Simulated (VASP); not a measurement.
Write the native input for VASP 6.6.1 that does the following.

```
Task                   : single point
Functional             : PBE
Potentials or basis    : VASP PAW PBE potentials, release 64 (Sr_sv, O)
Cutoff                 : 520 eV
k mesh                 : 12 × 12 × 6
Occupations            : fermi-dirac, width 0.02 eV
Spin                   : no spin polarisation
Dipole correction      : no
Further INCAR settings : ALGO = Normal; EDIFF = 1e-07; NBANDS = 24
```

The structure of SrO lies in POSCAR:

```
SrO
1.0
    4.2700309537      0.0000000000      0.0000000000
   -2.1350154768      3.6979552808      0.0000000000
    0.0000000000      0.0000000000      5.1444468174
Sr O
2 2
Direct
    0.3333333333      0.6666666667     -0.0625000000
    0.6666666667      0.3333333333      0.4375000000
    0.3333333333      0.6666666667      0.4375000000
    0.6666666667      0.3333333333      0.9375000000
```

These files were run (other wordings do the same):

INCAR

```
ALGO = Normal
EDIFF = 1E-7
ENCUT = 520
GGA = PE
ISIF = 2
ISMEAR = -1
LASPH = T
LCHARG = F
LREAL = F
LWAVE = F
NBANDS = 24
NELM = 80
PREC = Accurate
SIGMA = 0.02
```

KPOINTS

```
k-points
0
Gamma
  12 12 6
```

Potentials or basis: VASP PAW PBE potentials, release 64 (Sr_sv, O).

Command:

```sh
$ cat potpaw_PBE.64/Sr_sv/POTCAR potpaw_PBE.64/O/POTCAR > POTCAR
$ mpirun -np 1 vasp_std > vasp.out
```

It gave:

The pressure is 1.7 GPa and the band gap on the k mesh is 2.64 eV.

Caveat: the structure was generated, so it needn't be the stable form of SrO.

It took 65 s on 1 thread of Intel(R) Xeon(R) 6975P-C (Granite Rapids), on a shared host, peak memory 0.27 GiB.
